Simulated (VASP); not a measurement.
# Cs2HgBr6 (Fm-3m) in VASP: single point with PBE

Aim: the single point of Cs2HgBr6 with PBE.

Program: VASP 6.6.1. These are calculated values, not measurements. Logs are shortened: lines on timing, memory, paths and dates and some standing lists are left out, and cuts for length are marked.

**1. The cell of the first run**

The structure is cubic, space group Fm-3m (No. 225). Conventional cell: a = 10.706 Å, b = 10.706 Å, c = 10.706 Å, α = 90.00°, β = 90.00°, γ = 90.00°. Hg (site symmetry m-3m) has 6 Br at 2.46 Å within 3.3 Å. Cs (site symmetry -43m) has 12 Br at 3.79 Å and 4 Hg at 4.64 Å within 5.0 Å. Within 3.3 Å of Br (site symmetry 4mm) lie 1 Hg at 2.46 Å.

**2. Single point, PBE**

Input file INCAR:

```
SYSTEM = Cs2HgBr6
  PREC = Accurate
  ENCUT = 500
  EDIFF = 1E-6
  ISMEAR = -1
  SIGMA = 0.1
  LREAL = .False.
  LASPH = .True.
  NELM = 120
  ALGO = Normal
  ISIF = 2
  LWAVE = .False.
  LCHARG = .True.
  GGA = PE
  LELF = .True.
  LVHAR = .True.
  NBANDS = 46
  GGA_COMPAT = .False.
```

Input file KPOINTS:

```
Automatic mesh
0
Gamma
  3 3 3
  0 0 0
```

Input file POSCAR:

```
Cs2HgBr6
1.0
    0.0000000000      5.3532310000      5.3532310000
    5.3532310000      0.0000000000      5.3532310000
    5.3532310000      5.3532310000      0.0000000000
Hg Cs Br
1 2 6
Direct
    0.0000000000      0.0000000000      0.0000000000
    0.2500000000      0.2500000000      0.2500000000
    0.7500000000      0.7500000000      0.7500000000
    0.7700000000      0.2300000000      0.2300000000
    0.2300000000      0.7700000000      0.2300000000
    0.2300000000      0.7700000000      0.7700000000
    0.7700000000      0.2300000000      0.7700000000
    0.2300000000      0.2300000000      0.7700000000
    0.7700000000      0.7700000000      0.2300000000
```

Potentials or basis: VASP PAW PBE potentials, release 64 (Hg, Cs_sv, Br).

Started as:

```sh
$ cat potpaw_PBE.64/Hg/POTCAR potpaw_PBE.64/Cs_sv/POTCAR potpaw_PBE.64/Br/POTCAR > POTCAR
$ mpirun -np 1 vasp_std > vasp.out
```

OUTCAR:

```text
SYSTEM = Cs2HgBr6
   PREC = Accurate
   ENCUT = 500
   EDIFF = 1E-6
   ISMEAR = -1
   LREAL = .False.
   LASPH = .True.
   NELM = 120
   ISIF = 2
   GGA = PE

 ion  position               nearest neighbor table
   1  0.000  0.000  0.000-   4 2.46   5 2.46   6 2.46   7 2.46   8 2.46   9 2.46
   2  0.250  0.250  0.250-
   3  0.750  0.750  0.750-
   4  0.770  0.230  0.230-   1 2.46
   5  0.230  0.770  0.230-   1 2.46
   6  0.230  0.770  0.770-   1 2.46
   7  0.770  0.230  0.770-   1 2.46
   8  0.230  0.230  0.770-   1 2.46
   9  0.770  0.770  0.230-   1 2.46

  LATTYP: Found a face centered cubic cell.
 ALAT       =    10.7064620000

  Lattice vectors:

 A1 = (   0.0000000000,   5.3532310000,   5.3532310000)
 A2 = (   5.3532310000,   0.0000000000,   5.3532310000)
 A3 = (   5.3532310000,   5.3532310000,   0.0000000000)

Analysis of symmetry for initial positions (statically):
=====================================================================
 Subroutine PRICEL returns:
 Original cell was already a primitive cell.

 Routine SETGRP: Setting up the symmetry group for a
 face centered cubic supercell.

 Subroutine GETGRP returns: Found 48 space group operations
 (whereof 48 operations were pure point group operations)
 out of a pool of 48 trial point group operations.

The static configuration has the point symmetry O_h .

Analysis of symmetry for dynamics (positions and initial velocities):
=====================================================================
 Subroutine PRICEL returns:
 Original cell was already a primitive cell.

 Routine SETGRP: Setting up the symmetry group for a
 face centered cubic supercell.

 Subroutine GETGRP returns: Found 48 space group operations
 (whereof 48 operations were pure point group operations)
 out of a pool of 48 trial point group operations.

The dynamic configuration has the point symmetry O_h .

 Subroutine INISYM returns: Found 48 space group operations
 (whereof 48 operations are pure point group operations),
 and found     1 'primitive' translations

----------------------------------------------------------------------------------------

                                     Primitive cell

  volume of cell :     306.8160

  direct lattice vectors                    reciprocal lattice vectors
     0.000000000  5.353231000  5.353231000    -0.093401536  0.093401536  0.093401536
     5.353231000  0.000000000  5.353231000     0.093401536 -0.093401536  0.093401536
     5.353231000  5.353231000  0.000000000     0.093401536  0.093401536 -0.093401536

  length of vectors
     7.570611883  7.570611883  7.570611883     0.161776207  0.161776207  0.161776207

  position of ions in fractional coordinates (direct lattice)
     0.000000000  0.000000000  0.000000000
     0.250000000  0.250000000  0.250000000
     0.750000000  0.750000000  0.750000000
     0.770000000  0.230000000  0.230000000
     0.230000000  0.770000000  0.230000000
     0.230000000  0.770000000  0.770000000
     0.770000000  0.230000000  0.770000000
     0.230000000  0.230000000  0.770000000
     0.770000000  0.770000000  0.230000000

  ion indices of the primitive-cell ions
   primitive index   ion index
                 1           1
                 2           2
                 3           3
                 4           4
                 5           5
                 6           6
                 7           7
                 8           8
                 9           9

----------------------------------------------------------------------------------------

 KPOINTS: Automatic mesh

Automatic generation of k-mesh.
 Grid dimensions read from file:
 generate k-points for:    3    3    3

 Generating k-lattice:

  Cartesian coordinates                     Fractional coordinates (reciprocal lattice)
    -0.031133845  0.031133845  0.031133845     0.333333333  0.000000000  0.000000000
     0.031133845 -0.031133845  0.031133845     0.000000000  0.333333333  0.000000000
     0.031133845  0.031133845 -0.031133845     0.000000000  0.000000000  0.333333333

  Length of vectors
     0.053925402  0.053925402  0.053925402

  Shift w.r.t. Gamma in fractional coordinates (k-lattice)
     0.000000000  0.000000000  0.000000000

 Subroutine IBZKPT returns following result:
 ===========================================

 Found      4 irreducible k-points:

 Following reciprocal coordinates:
            Coordinates               Weight
  0.000000  0.000000  0.000000      1.000000
  0.333333  0.000000  0.000000      8.000000
  0.333333  0.333333  0.000000      6.000000
 -0.333333  0.333333  0.000000     12.000000
   k-points           NKPTS =      4   k-points in BZ     NKDIM =      4   number of bands    NBANDS=     46
   number of dos      NEDOS =    301   number of ions     NIONS =      9
   total plane-waves  NPLWV = 175616
   dimension x,y,z NGX =    56 NGY =   56 NGZ =   56
   dimension x,y,z NGXF=   112 NGYF=  112 NGZF=  112
   ions per type =               1   2   6
   NGX,Y,Z   is equivalent  to a cutoff of  12.30, 12.30, 12.30 a.u.
   NGXF,Y,Z  is equivalent  to a cutoff of  24.59, 24.59, 24.59 a.u.
 SYSTEM =  Cs2HgBr6
   PREC   = accura    normal or accurate (medium, high low for compatibility)
   ISTART =      0    job   : 0-new  1-cont  2-samecut
   ICHARG =      2    charge: 1-file 2-atom 10-const
   ISPIN  =      1    spin polarized calculation?
   LNONCOLLINEAR =      F non collinear calculations
   LSORBIT =      F    spin-orbit coupling
   LASPH  =      T    aspherical Exc in radial PAW
   ENCUT  =  500.0 eV  36.75 Ry    6.06 a.u.  13.80 13.80 13.80*2*pi/ulx,y,z
   NELM   =    120;   NELMIN=  2; NELMDL= -5     # of ELM steps
   EDIFF  = 0.1E-05   stopping-criterion for ELM
   LREAL  =      F    real-space projection
   EDIFFG = 0.1E-04   stopping-criterion for IOM
   NSW    =      0    number of steps for IOM
   IBRION =     -1    ionic relax: 0-MD 1-quasi-New 2-CG
   NFREE  =      0    steps in history (QN), initial steepest desc. (CG)
   ISIF   =      2    stress and relaxation
   ISYM   =      2    0-nonsym 1-usesym 2-fastsym
   POTIM  = 0.5000    time-step for ionic-motion
   TEBEG  =    0.0;   TEEND  =   0.0 temperature during run
   PSTRESS=    0.0 pullay stress
   NELECT =      72.0000    total number of electrons
   NUPDOWN=      -1.0000    fix difference up-down
   EMIN   =  10.00;   EMAX   =-10.00  energy-range for DOS
   EFERMI =   0.00;   METHOD = LEGACY
   ISMEAR =    -1;   SIGMA  =   0.10  broadening in eV -4-tet -1-fermi 0-gaus
   EFERMI_NEDOS =   21; number of points for ismear=-14 and -15
   IALGO  =     38    algorithm
   IMIX   =      4    mixing-type and parameters
     AMIX     =   0.40;   BMIX     =  1.00
     AMIX_MAG =   1.60;   BMIX_MAG =  1.00
  volume/ion in A,a.u.               =      34.09       230.06
  Fermi-wavevector in a.u.,A,eV,Ry     =   1.009779  1.908206 13.873231  1.019654
  Thomas-Fermi vector in A             =   2.142728
   LORBIT       =      0    0 simple, 1 ext, 2 COOP (PROOUT), +10 PAW based schemes
   GGA     = PE    functional components
   LHFCALC =     F    Hartree Fock is set to
   AEXX    =    0.0000 exact exchange contribution
   IVDW    =     0    specifies the selected vdW correction
   LEPSILON=     F    determine dielectric tensor
   LRPA    =     F    only Hartree local field effects (RPA)
 non-spin polarized calculation
  energy-cutoff  :      500.00
  volume of cell :      306.82
 maximum number of plane-waves:      7828
   NGX = 27   NGY = 27   NGZ = 27

 number of electron      72.0000000 magnetization

 Free energy of the ion-electron system (eV)
  ---------------------------------------------------
  ext. energy  EPLUGINS =         0.00000000
  ---------------------------------------------------
  free energy    TOTEN  =       -17.88404978 eV

  energy without entropy =      -17.71985065  energy(sigma->0) =      -17.80195021

 E-fermi :   0.5585     XC(G=0):  -8.2386

 val. band max:        0.2394683374   @ k =  -0.3333   0.3333   0.0000
 cond. band min:       0.6331903411   @ k =  -0.3333   0.3333   0.0000
 fundamental gap:      0.3937220036
 Fermi energy:         0.5585424676

 k-point     1 :       0.0000    0.0000    0.0000
  band No.  band energies     occupation
      1     -19.5072      2.00000
      2     -19.4915      2.00000
      3     -14.3460      2.00000
      4     -13.5469      2.00000
      5     -13.5469      2.00000
      6     -13.5121      2.00000
[... 38 lines left out ...]
     45       6.5329      0.00000
     46       6.7678      0.00000

 k-point     2 :       0.3333    0.0000    0.0000
  band No.  band energies     occupation
      1     -19.5024      2.00000
      2     -19.4946      2.00000
      3     -14.3165      2.00000
      4     -13.5775      2.00000
      5     -13.5744      2.00000
      6     -13.5744      2.00000
[... 38 lines left out ...]
     45       7.0123      0.00000
     46       7.4433      0.00000

 k-point     3 :       0.3333    0.3333    0.0000
  band No.  band energies     occupation
      1     -19.5021      2.00000
      2     -19.4943      2.00000
      3     -14.3080      2.00000
      4     -13.6221      2.00000
      5     -13.5431      2.00000
      6     -13.5225      2.00000
[... 38 lines left out ...]
     45       7.2884      0.00000
     46       7.5576      0.00000

 k-point     4 :      -0.3333    0.3333    0.0000
  band No.  band energies     occupation
      1     -19.4980      2.00000
      2     -19.4979      2.00000
      3     -14.2961      2.00000
      4     -13.6392      2.00000
      5     -13.5752      2.00000
      6     -13.5221      2.00000
[... 38 lines left out ...]
     45       7.6418      0.00000
     46       7.8711      0.00000

------------------------ aborting loop because EDIFF is reached ----------------------------------------

  FORCE on cell =-STRESS in cart. coord.  units (eV):
  Direction    XX          YY          ZZ          XY          YZ          ZX
  --------------------------------------------------------------------------------------
  -------------------------------------------------------------------------------------
  Total       14.1850217     14.1850217     14.1850217     -0.0000000     -0.0000000      0.0000000
  in kB       74.0734613     74.0734613     74.0734613     -0.0000000     -0.0000000      0.0000000
  external PRESSURE =      74.0734613 kB  Pullay stress =       0.0000000 kB

 VOLUME and BASIS-vectors are now :
 -----------------------------------------------------------------------------
  energy-cutoff  :      500.00
  volume of cell :      306.82
      direct lattice vectors                 reciprocal lattice vectors
     0.000000000  5.353231000  5.353231000    -0.093401536  0.093401536  0.093401536
     5.353231000  0.000000000  5.353231000     0.093401536 -0.093401536  0.093401536
     5.353231000  5.353231000  0.000000000     0.093401536  0.093401536 -0.093401536

 POSITION                                       TOTAL-FORCE (eV/Angst)
 -----------------------------------------------------------------------------------
      0.00000      0.00000      0.00000         0.000000      0.000000      0.000000
      2.67662      2.67662      2.67662         0.000000      0.000000      0.000000
      8.02985      8.02985      8.02985         0.000000      0.000000     -0.000000
      2.46249      5.35323      5.35323         2.693673      0.000000      0.000000
      5.35323      2.46249      5.35323         0.000000      2.693673      0.000000
      8.24398      5.35323      5.35323        -2.693673      0.000000      0.000000
      5.35323      8.24398      5.35323         0.000000     -2.693673      0.000000
      5.35323      5.35323      2.46249         0.000000      0.000000      2.693673
      5.35323      5.35323      8.24398         0.000000      0.000000     -2.693673
 -----------------------------------------------------------------------------------
    total drift:                                0.000000     -0.000000      0.000000

  FREE ENERGIE OF THE ION-ELECTRON SYSTEM (eV)
  ---------------------------------------------------
  free  energy   TOTEN  =       -17.8840497771 eV

  energy  without entropy=      -17.7198506486  energy(sigma->0) =      -17.80195021
```

Run time: 2.7 min. Hardware: 1 thread of Intel Xeon 8481C, shared host; peak memory 0.44 GiB.

Results:

- Free energy: -17.8840 eV
- Pressure: 7.4 GPa
- Largest force: 2.694 eV/Å
- Band gap on the k mesh: zero (bands 36 and 37 overlap by 0.19 eV)

Forces in eV/Å, atoms in the order of the input:
```
Hg   0.000  0.000  0.000
Cs   0.000  0.000  0.000
Cs   0.000  0.000  0.000
Br   2.694  0.000  0.000
Br   0.000  2.694  0.000
Br  -2.694  0.000  0.000
Br   0.000 -2.694  0.000
Br   0.000  0.000  2.694
Br   0.000  0.000 -2.694
```

Levels at points of the mesh, in eV from the Fermi level:
```tsv
k point	band 31	band 32	band 33	band 34	band 35	band 36	band 37	band 38	band 39	band 40
(0.00, 0.00, 0.00)	-1.04	-1.04	-0.63	-0.63	-0.63	0.26	0.26	3.13	4.64	4.96
```

Caveat: the cell stands under pressure; spin-orbit coupling is left out, which moves the levels of the heavy elements; forces of over 1 eV/Å act on the atoms, so gaps and moduli don't describe the material at rest.

The gap in the log of VASP goes by the Fermi energy; the results here count the filled bands.